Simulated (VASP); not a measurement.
Set up this calculation in VASP 6.6.1, as the native input.

- Task: single point
- Functional: BLYP
- Potentials or basis: VASP PAW PBE potentials, release 64 (Hg)
- Cutoff: 500 eV
- k mesh: 8 × 8 × 8
- Occupations: fermi-dirac, width 0.1 eV
- Spin: no spin polarisation
- Dipole correction: no
- Further INCAR settings: ALGO = Normal; EDIFF = 1e-06; NBANDS = 12

The structure of Hg lies in POSCAR:

```
Hg
1.0
    4.8202902739      0.0000000000      0.0000000000
    0.0000000000      4.8202902739      0.0000000000
    0.0000000000      0.0000000000      4.8202902739
Hg
1
Direct
    0.0000000000      0.0000000000      0.0000000000
```

The input as run:

INCAR

```
  PREC = Accurate
  ENCUT = 500
  EDIFF = 1E-6
  ISMEAR = -1
  SIGMA = 0.1
  LREAL = F
  LASPH = T
  NELM = 120
  ALGO = Normal
  ISIF = 2
  LWAVE = F
  LCHARG = T
  GGA = B5
  ALDAX = 1.0
  AGGAX = 1.0
  AGGAC = 1.0
  ALDAC = 0.0
  LELF = T
  LVHAR = T
  NBANDS = 12
  GGA_COMPAT = F
```

KPOINTS

```
Automatic mesh
0
Gamma
  8 8 8
```

Potentials or basis: VASP PAW PBE potentials, release 64 (Hg).

Launch:

```sh
$ cat potpaw_PBE.64/Hg/POTCAR > POTCAR
$ mpirun -np 1 vasp_std > vasp.out
```

It gave:

```json
{
 "Pressure": "0.0 GPa",
 "Band gap on the k mesh": "3.79 eV (least direct gap 4.55 eV)"
}
```

Caveat: the nearest neighbours stand farther apart than a usual bond; the PAW data sets were made with another functional, which shifts forces and pressure a little; spin-orbit coupling is left out, which moves the levels of the heavy elements.

Run time: 34 s on 1 thread of Intel(R) Xeon(R) Processor (Emerald Rapids) (shared host), peak memory 0.22 GiB.
